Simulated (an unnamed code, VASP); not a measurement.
# Two plane-wave programs on MoS2

File INCAR:

```
SYSTEM = MoS2
ALGO = Normal
EDIFF = 1E-8
ENCUT = 520
GGA = PS
ISIF = 2
ISMEAR = -1
LASPH = .True.
LCHARG = .False.
LEFG = .True.
LREAL = .False.
LWAVE = .False.
NBANDS = 20
NELM = 80
PREC = Accurate
SIGMA = 0.05
```

File KPOINTS:

```
k-points
0
Gamma
  13 13 13
  0 0 0
```

File POSCAR:

```
MoS2
1.0
    1.5601261102      0.9007392297      6.0405721524
   -1.5601261102      0.9007392297      6.0405721524
    0.0000000000     -1.8014784593      6.0405721524
Mo S
1 2
Direct
    0.0000000000      0.0000000000      0.0000000000
    0.7484000000      0.7484000000      0.7484000000
    0.5849000000      0.5849000000      0.5849000000
```

Input for the unnamed code:

```yaml
crystal:
  lattice:
    - [1.5601261102, 0.9007392297, 6.0405721524]
    - [-1.5601261102, 0.9007392297, 6.0405721524]
    - [0.0, -1.8014784593, 6.0405721524]
  atoms:
    - { symbol: Mo, position: [0.0, 0.0, 0.0] }
    - { symbol: S, position: [0.7484, 0.7484, 0.7484] }
    - { symbol: S, position: [0.5849, 0.5849, 0.5849] }
kpoints:
  mp_grid: { grid: [13, 13, 13] }
scf:
  occupations: { method: fermi_dirac, width: 0.05 }
hamiltonian:
  xc: pbesol
  pseudopotentials: { kind: paw }
output:
  forces: true
  stress: true
  eigenvalues: true
  efg: { contact_densities: true }
```

Change from the starting cell: volume scaled by 0.96, PAW files.

Alike in both runs: task electric field gradients; functional PBEsol; k mesh 13 × 13 × 13; occupations fermi-dirac, width 0.05 eV; no spin polarisation.

|  | VASP | unnamed code |
| --- | --- | --- |
| version | VASP 6.6.1 | unnamed code |
| potentials or method | VASP PAW PBE potentials, release 64 (Mo_sv, S) | PAW with the unnamed code's default frozen-core files, scalar-relativistic |
| plane-wave cutoff (eV) | 520 | 420 |
| valence electrons in the cell | 26 | 26 |

```tsv
	VASP	unnamed code	unnamed code less VASP
pressure (GPa)	11.7	11.8	+0.05
traceless stress, the component that is largest in VASP (GPa)	5.74	5.77	+0.030
rms of the force components (eV/Å)	0.857	0.859	+0.0023
size of Vzz on the site where it differs most (V/Å²)	98.3	95.1	-3.21
```

VASP's potentials were made for PBE, not for PBEsol. Atom by atom the forces differ by 0.002 eV/Å (rms over components).

Cost of the runs:

- unnamed code: 13 s of wall time on 1 thread of an Intel Xeon Platinum 8488C (Sapphire Rapids), started by `dft run input.yaml --threads 1 --pin off --max-ram 6144MiB --backend cpu --events-out ev --progress --plain --runs-dir out`.

Each time is that of a single run on a shared host, so it is rough. A run may also have computed things that aren't shown. The unnamed code was a development build. These times show the scale of the cost.
